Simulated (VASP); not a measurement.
Set up this calculation in VASP 6.6.1, as the native input.

| Property | Result |
| --- | --- |
| Task | single point |
| Functional | PBE |
| Dispersion | D3(BJ) |
| Potentials or basis | VASP PAW PBE potentials, release 64 (Mg, O) |
| Cutoff | 520 eV |
| k mesh | 9 × 9 × 1 |
| Occupations | gaussian, width 0.05 eV |
| Spin | no spin polarisation |
| Dipole correction | yes |
| Further INCAR settings | ALGO = Normal; EDIFF = 1e-06; NBANDS = 16; NELMDL = -8 |

The structure of MgO lies in POSCAR:

```
MgO
1.0
    3.2945171183      0.0000000000      0.0000000000
   -1.6472585592      2.8531355176      0.0000000000
    0.0000000000      0.0000000000     17.5000000000
Mg O
2 2
Direct
    0.3333333333      0.6666666667      0.2571428571
    0.3333333333      1.0000000000      0.4971428571
    0.6666666667      0.3333333333      0.2571428571
    0.6666666667      0.6666666667      0.4971428571
```

This cell differs from its parent crystal: layers slid over each other.

The input as run:

INCAR

```
PREC     = Accurate       # precision mode
ENCUT    = 520            # plane-wave cutoff, eV
EDIFF    = 1E-6           # SCF threshold, eV
ISMEAR   = 0              # smearing method
SIGMA    = 0.05           # smearing width, eV
LREAL    = False          # projectors in reciprocal space
LASPH    = True           # aspherical terms in the spheres
NELM     = 120            # most SCF steps
ALGO     = Normal         # electronic algorithm
ISIF     = 2              # what is computed and relaxed
LWAVE    = False          # write WAVECAR
LCHARG   = False          # write CHGCAR
LDIPOL   = True         
IDIPOL   = 3            
DIPOL    = 0.5 0.5 0.377
GGA      = PE             # functional
IVDW     = 12             # dispersion correction
NBANDS   = 16             # bands
GGA_COMPAT= False        
NELMDL   = -8
```

KPOINTS

```
regular mesh
0
Gamma
  9 9 1
```

Potentials or basis: VASP PAW PBE potentials, release 64 (Mg, O).

Launch:

```bash
$ cat potpaw_PBE.64/Mg/POTCAR potpaw_PBE.64/O/POTCAR > POTCAR
$ mpirun -np 1 vasp_std > vasp.out
```

Results of the run:

The largest force is 0.084 eV/Å. The band gap on the k mesh is 2.97 eV (least direct gap 3.33 eV) and the dispersion energy per atom is -0.104 eV.

Caveat: the cell differs from its parent crystal (layers slid over each other).

Wall time 100 s on 1 thread of Intel Xeon 8481C, with other jobs on the host, peak memory 0.34 GiB.
